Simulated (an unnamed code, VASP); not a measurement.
ZnS: VASP beside the unnamed code

```
Zn S
1.0
     0.06897    2.69410    2.69410
     2.69410    0.06897    2.69410
     2.76306    2.76306    0.00000
Zn S
1 1
Direct
  0.24545 0.24545 0.25455
  0.00455 0.00455 0.99545
```

Change from the starting cell: shear_xy strain +5.1%.

Alike in both runs: task single point; functional HSE06; k mesh 6 × 6 × 6; no spin polarisation.

```csv
,VASP,unnamed code
version,VASP 6.6.1,unnamed code
potentials or method,"VASP PAW PBE potentials, release 64 (Zn, S)","plane waves, PAW"
plane-wave cutoff (eV),520,420
occupations,"gaussian, width 0.01 eV",fixed
valence electrons in the cell,18,18
```

|  | VASP | unnamed code | unnamed code less VASP |
| --- | --- | --- | --- |
| gap on the k mesh at the Fermi level (eV) | 3.17 | 3.18 | +0.011 |
| pressure (GPa) | 1.7 | 1.6 | -0.02 |
| traceless stress, the component that is largest in VASP (GPa) | -2.54 | -2.53 | +0.005 |
| rms of the force components (eV/Å) | 0.007 | 0.007 | +0.0001 |

Atom by atom the forces differ by 0.000 eV/Å (rms over components). The unnamed code's warnings: stress exchange threshold loose, stress scf threshold loose.

How long it took:

|  | VASP | unnamed code |
| --- | --- | --- |
| wall time | not given | 28 s |
| run on | 2 cores (one MPI rank each) | 4 threads |
| processor | Intel Xeon Platinum 8375C (Ice Lake) | Arm Neoverse V2 |
| launch command | `mpirun -np 2 vasp_std > vasp.out` | `dft run input.yaml --threads 4 --pin off --max-ram 5529MiB --backend cpu --events-out ev --progress --plain --runs-dir out` |

Each time is that of a single run on a host shared with other jobs, which can slow it. A time includes anything else that the run computed. The unnamed code was a development build.
